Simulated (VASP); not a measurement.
# SiNi (P-1) in VASP: single point with LDA

Aim: the single point of SiNi with LDA.

Everything below comes from runs of VASP 6.6.1. Logs are shortened: lines on timing, memory, paths and dates and some standing lists are left out, and cuts for length are marked.

## Step 1: The cell of the first run

The typed cell holds 4 atoms: a = 3.027 Å, b = 3.274 Å, c = 4.698 Å, α = 89.43°, β = 89.43°, γ = 89.43°.

## Step 2: Single point, LDA, collinear spin, ferromagnetic start (equal xy, yz and zx shear strains of +1 %)

INCAR reads:

```
PREC = Accurate ; ENCUT = 520
EDIFF = 1E-6 ; ISMEAR = -1
SIGMA = 0.05 ; LREAL = F
LASPH = T ; NELM = 150
ALGO = Normal ; ISIF = 2
LWAVE = F ; LCHARG = F
ISPIN = 2 ; MAGMOM = 0 0 1.5 1.5
LORBIT = 11 ; LMAXMIX = 4
NBANDS = 26
```

KPOINTS reads:

```
regular mesh
0
Gamma
  11 10 7
```

POSCAR reads:

```
SiNi
1.0
    3.0266200000      0.0151331000      0.0151331000
    0.0163675000      3.2735000000      0.0163675000
    0.0234888000      0.0234888000      4.6977600000
Si Ni
2 2
Direct
    0.5000000000      0.5000000000      0.8423000000
    0.0000000000      0.0000000000      0.1577000000
    0.5000000000      0.5000000000      0.3442200000
    0.0000000000      0.0000000000      0.6557800000
```

Potentials or basis: VASP PAW LDA potentials, release 64 (Si, Ni).

Launch:

```console
> cat potpaw_LDA.64/Si/POTCAR potpaw_LDA.64/Ni/POTCAR > POTCAR
> mpirun -np 1 vasp_std > vasp.out
```

OUTCAR:

```text
PREC = Accurate
   ENCUT = 520
   EDIFF = 1E-6
   ISMEAR = -1
   LREAL = F
   LASPH = T
   NELM = 150
   ISIF = 2
   ISPIN = 2
   LORBIT = 11

 ion  position               nearest neighbor table
   1  0.500  0.500  0.842-   3 2.34   3 2.36   4 2.38   4 2.39   4 2.39   4 2.42   2 2.67   2 2.67
                             2 2.67   2 2.70
   2  0.000  0.000  0.158-   4 2.34   4 2.36   3 2.38   3 2.39   3 2.39   3 2.42   1 2.67   1 2.67
                             1 2.67   1 2.70
   3  0.500  0.500  0.344-   1 2.34   1 2.36   2 2.38   2 2.39   2 2.39   2 2.42   4 2.66   4 2.66
                             4 2.66   4 2.69
   4  0.000  0.000  0.656-   2 2.34   2 2.36   1 2.38   1 2.39   1 2.39   1 2.42   3 2.66   3 2.66
                             3 2.66   3 2.69

  LATTYP: Found a triclinic cell.
 ALAT       =     5.6139127812
 B/A-ratio  =     0.5391419109
 C/A-ratio  =     0.5831194684
 COS(alpha) =     0.0100244988
 COS(beta)  =     0.0137934052
 COS(gamma) =     0.5475306887

  Lattice vectors:

 A1 = (   3.0501088000,   0.0386219000,   4.7128931000)
 A2 = (   3.0266200000,   0.0151331000,   0.0151331000)
 A3 = (   0.0163675000,   3.2735000000,   0.0163675000)

Analysis of symmetry for initial positions (statically):
=====================================================================
 Subroutine PRICEL returns:
 Original cell was already a primitive cell.

 Routine SETGRP: Setting up the symmetry group for a
 triclinic supercell.

 Subroutine GETGRP returns: Found  2 space group operations
 (whereof  1 operations were pure point group operations)
 out of a pool of  2 trial point group operations.

The static configuration has the point symmetry C_1 .
 The point group associated with its full space group is S_2 .

Analysis of symmetry for dynamics (positions and initial velocities):
=====================================================================
 Subroutine PRICEL returns:
 Original cell was already a primitive cell.

 Routine SETGRP: Setting up the symmetry group for a
 triclinic supercell.

 Subroutine GETGRP returns: Found  2 space group operations
 (whereof  1 operations were pure point group operations)
 out of a pool of  2 trial point group operations.

The dynamic configuration has the point symmetry C_1 .
 The point group associated with its full space group is S_2 .

Analysis of structural, dynamic, and magnetic symmetry:
=====================================================================
 Subroutine PRICEL returns:
 Original cell was already a primitive cell.

 Routine SETGRP: Setting up the symmetry group for a
 triclinic supercell.

 Subroutine GETGRP returns: Found  2 space group operations
 (whereof  1 operations were pure point group operations)
 out of a pool of  2 trial point group operations.

The overall configuration has the point symmetry C_1 .
 The point group associated with its full space group is S_2 .

 Subroutine INISYM returns: Found  2 space group operations
 (whereof  1 operations are pure point group operations),
 and found     1 'primitive' translations

----------------------------------------------------------------------------------------

                                     Primitive cell

  volume of cell :      46.5402

  direct lattice vectors                    reciprocal lattice vectors
     3.026620000  0.015133100  0.015133100     0.330418009 -0.001643871 -0.001643871
     0.016367500  3.273500000  0.016367500    -0.001519894  0.305498626 -0.001519894
     0.023488800  0.023488800  4.697760000    -0.001059095 -0.001059095  0.212878000

  length of vectors
     3.026695665  3.273581836  4.697877443     0.330426187  0.305506188  0.212883269

  position of ions in fractional coordinates (direct lattice)
     0.500000000  0.500000000  0.842300000
     0.000000000  0.000000000  0.157700000
     0.500000000  0.500000000  0.344220000
     0.000000000  0.000000000  0.655780000

[... 24 lines left out ...]

  Shift w.r.t. Gamma in fractional coordinates (k-lattice)
     0.000000000  0.000000000  0.000000000

 Subroutine IBZKPT returns following result:
 ===========================================

 Found    386 irreducible k-points:

 Following reciprocal coordinates:
            Coordinates               Weight
  0.000000  0.000000  0.000000      1.000000
  0.090909 -0.000000 -0.000000      2.000000
  0.181818 -0.000000 -0.000000      2.000000
  0.272727 -0.000000 -0.000000      2.000000
  0.363636 -0.000000 -0.000000      2.000000
  0.454545 -0.000000 -0.000000      2.000000
[... 16 lines left out ...]
  0.454545  0.200000 -0.000000      2.000000
 -0.454545  0.200000  0.000000      2.000000
 [... further k-points ...]
   k-points           NKPTS =    386   k-points in BZ     NKDIM =    386   number of bands    NBANDS=     26
   number of dos      NEDOS =    301   number of ions     NIONS =      4
   total plane-waves  NPLWV =  20736
   dimension x,y,z NGX =    24 NGY =   24 NGZ =   36
   dimension x,y,z NGXF=    48 NGYF=   48 NGZF=   72
   ions per type =               2   2
   NGX,Y,Z   is equivalent  to a cutoff of  13.18, 12.19, 12.74 a.u.
   NGXF,Y,Z  is equivalent  to a cutoff of  26.36, 24.38, 25.48 a.u.
 SYSTEM =  unknown system
   PREC   = accura    normal or accurate (medium, high low for compatibility)
   ISTART =      0    job   : 0-new  1-cont  2-samecut
   ICHARG =      2    charge: 1-file 2-atom 10-const
   ISPIN  =      2    spin polarized calculation?
   LNONCOLLINEAR =      F non collinear calculations
   LSORBIT =      F    spin-orbit coupling
   LASPH  =      T    aspherical Exc in radial PAW
   ENCUT  =  520.0 eV  38.22 Ry    6.18 a.u.   5.63  6.09  8.73*2*pi/ulx,y,z
   NELM   =    150;   NELMIN=  2; NELMDL= -5     # of ELM steps
   EDIFF  = 0.1E-05   stopping-criterion for ELM
   LREAL  =      F    real-space projection
   EDIFFG = 0.1E-04   stopping-criterion for IOM
   NSW    =      0    number of steps for IOM
   IBRION =     -1    ionic relax: 0-MD 1-quasi-New 2-CG
   NFREE  =      0    steps in history (QN), initial steepest desc. (CG)
   ISIF   =      2    stress and relaxation
   ISYM   =      2    0-nonsym 1-usesym 2-fastsym
   POTIM  = 0.5000    time-step for ionic-motion
   TEBEG  =    0.0;   TEEND  =   0.0 temperature during run
   PSTRESS=    0.0 pullay stress
   NELECT =      28.0000    total number of electrons
   NUPDOWN=      -1.0000    fix difference up-down
   EMIN   =  10.00;   EMAX   =-10.00  energy-range for DOS
   EFERMI =   0.00;   METHOD = LEGACY
   ISMEAR =    -1;   SIGMA  =   0.05  broadening in eV -4-tet -1-fermi 0-gaus
   EFERMI_NEDOS =   21; number of points for ismear=-14 and -15
   IALGO  =     38    algorithm
   IMIX   =      4    mixing-type and parameters
     AMIX     =   0.40;   BMIX     =  1.00
     AMIX_MAG =   1.60;   BMIX_MAG =  1.00
  volume/ion in A,a.u.               =      11.64        78.52
  Fermi-wavevector in a.u.,A,eV,Ry     =   1.382032  2.611661 25.987282  1.910011
  Thomas-Fermi vector in A             =   2.506761
   LORBIT       =     11    0 simple, 1 ext, 2 COOP (PROOUT), +10 PAW based schemes
   GGA     = CA    functional components
   LHFCALC =     F    Hartree Fock is set to
   AEXX    =    0.0000 exact exchange contribution
   IVDW    =     0    specifies the selected vdW correction
   LEPSILON=     F    determine dielectric tensor
   LRPA    =     F    only Hartree local field effects (RPA)
 spin polarized calculation
  energy-cutoff  :      520.00
  volume of cell :       46.54
 maximum number of plane-waves:      1269
   NGX = 11   NGY = 13   NGZ = 17

 number of electron      28.0000014 magnetization      -0.0001749

 number of electron      28.0000014 magnetization       0.0000368

 Free energy of the ion-electron system (eV)
  ---------------------------------------------------
  ext. energy  EPLUGINS =         0.00000000
  ---------------------------------------------------
  free energy    TOTEN  =       -27.23450094 eV

  energy without entropy =      -27.22322692  energy(sigma->0) =      -27.22886393

 E-fermi :  11.0856     XC(G=0): -12.6557

 val. band max:       11.0853521874   @ k =  -0.1818  -0.2000   0.1429
 cond. band min:      11.0858009339   @ k =   0.2727  -0.1000   0.4286
 fundamental gap:      0.0004487465
 Fermi energy:        11.0856211439

 spin component 1

 k-point     1 :       0.0000    0.0000    0.0000
  band No.  band energies     occupation
      1      -2.6401      1.00000
      2       3.0673      1.00000
      3       4.7212      1.00000
      4       7.0040      1.00000
      5       7.5700      1.00000
      6       8.1160      1.00000
[... 685 lines left out ...]
     25      25.5261      0.00000
     26      25.9189      0.00000

 [... further k-points ...]

 spin component 2

 k-point     1 :       0.0000    0.0000    0.0000
  band No.  band energies     occupation
      1      -2.6401      1.00000
      2       3.0674      1.00000
      3       4.7212      1.00000
      4       7.0040      1.00000
      5       7.5701      1.00000
      6       8.1161      1.00000
[... 685 lines left out ...]
     25      25.5261      0.00000
     26      25.9190      0.00000

 [... further k-points ...]

------------------------ aborting loop because EDIFF is reached ----------------------------------------

  FORCE on cell =-STRESS in cart. coord.  units (eV):
  Direction    XX          YY          ZZ          XY          YZ          ZX
  --------------------------------------------------------------------------------------
  -------------------------------------------------------------------------------------
  Total       -2.5302904     -2.7350193     -3.0179178     -0.2939742     -0.3211039     -0.3280368
  in kB      -87.1068590    -94.1547787   -103.8937426    -10.1202477    -11.0542060    -11.2928767
  external PRESSURE =     -95.0517934 kB  Pullay stress =       0.0000000 kB

 VOLUME and BASIS-vectors are now :
 -----------------------------------------------------------------------------
  energy-cutoff  :      520.00
  volume of cell :       46.54
      direct lattice vectors                 reciprocal lattice vectors
     3.026620000  0.015133100  0.015133100     0.330418009 -0.001643871 -0.001643871
     0.016367500  3.273500000  0.016367500    -0.001519894  0.305498626 -0.001519894
     0.023488800  0.023488800  4.697760000    -0.001059095 -0.001059095  0.212878000

 POSITION                                       TOTAL-FORCE (eV/Angst)
 -----------------------------------------------------------------------------------
      1.54128      1.66410      3.97267         0.005975      0.001769     -0.168922
      0.00370      0.00370      0.74084        -0.005975     -0.001769      0.168922
      1.52958      1.65240      1.63281        -0.025987     -0.011613     -0.165350
      0.01540      0.01540      3.08070         0.025987      0.011613      0.165350
 -----------------------------------------------------------------------------------
    total drift:                                0.000000      0.000000     -0.000000

  FREE ENERGIE OF THE ION-ELECTRON SYSTEM (eV)
  ---------------------------------------------------
  free  energy   TOTEN  =       -27.2345009400 eV

  energy  without entropy=      -27.2232269207  energy(sigma->0) =      -27.22886393

 total charge

# of ion       s       p       d       tot
------------------------------------------
    1        0.757   0.856   0.000   1.612
    2        0.757   0.856   0.000   1.612
    3        0.478   0.598   8.480   9.556
    4        0.478   0.598   8.480   9.556
--------------------------------------------------
tot          2.470   2.908  16.960  22.337

 magnetization (x)

# of ion       s       p       d       tot
------------------------------------------
    1       -0.000   0.000   0.000   0.000
    2       -0.000   0.000   0.000   0.000
    3        0.000   0.000   0.000   0.000
    4        0.000   0.000   0.000   0.000
--------------------------------------------------
tot          0.000   0.000   0.000   0.000
```

Run time: 22 min. Hardware: 1 thread of Oxide Virtual Turin-like, shared host; peak memory 0.63 GiB.

Results:

```
Free energy                                           : -27.2345 eV
Pressure                                              : -9.5 GPa
Largest force                                         : 0.169 eV/Å
Band gap on the k mesh                                : zero (filled and empty bands overlap)
Net moment                                            : 0.00 μB per cell
Valence electrons inside the program's atomic spheres : Si 1.61; Ni 9.56
```

Forces in eV/Å, atoms in the order of the input:
```
Si   0.006  0.002 -0.169
Si  -0.006 -0.002  0.169
Ni  -0.026 -0.012 -0.165
Ni   0.026  0.012  0.165
```

Stress tensor (GPa, compression positive):
```
 -8.71  -1.01  -1.13
 -1.01  -9.42  -1.11
 -1.13  -1.11 -10.39
```

Caveat: the cell differs from its parent crystal (equal xy, yz and zx shear strains of +1 %); the cell stands under tension; the moments typed at the start vanished in this run.
